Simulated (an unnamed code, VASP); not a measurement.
# Two plane-wave programs on Zr

```
Zr
1.0
    -3.71706    3.71706    3.71706
     3.71706   -3.71706    3.71706
     3.71706    3.71706   -3.71706
Zr
8
Direct
  0.25000 0.25000 0.25000
  0.50000 0.00000 0.25000
  0.25000 0.50000 0.00000
  0.00000 0.25000 0.50000
  0.75000 0.75000 0.75000
  0.50000 0.00000 0.75000
  0.75000 0.50000 0.00000
  0.00000 0.75000 0.50000
```

Alike in both runs: task relaxation of cell and atoms; functional PBE; k mesh 8 × 8 × 8; occupations gaussian, width 0.1 eV; no spin polarisation.

```csv
,VASP,unnamed code
version,VASP 6.6.1,unnamed code
potentials or method,"VASP PAW PBE potentials, release 64 (Zr_sv)","scalar-relativistic, plane waves, PAW"
plane-wave cutoff (eV),500,420
valence electrons in the cell,96,96
```

The unnamed code gave:

```
gap on the k mesh at the Fermi level, each at its own relaxed structure (eV)  : none
relaxed volume (Å³/atom)                                                      : 25.64
relaxed length of the cell vector where the two differ most in proportion (Å) : 6.435
```

Question: Which values does VASP return?

Answer: gap on the k mesh at the Fermi level, each at its own relaxed structure (eV): none; relaxed volume (Å³/atom): 25.74; relaxed length of the cell vector where the two differ most in proportion (Å): 6.443.

A gap of «none» marks a metal or a gap that the smearing closes.
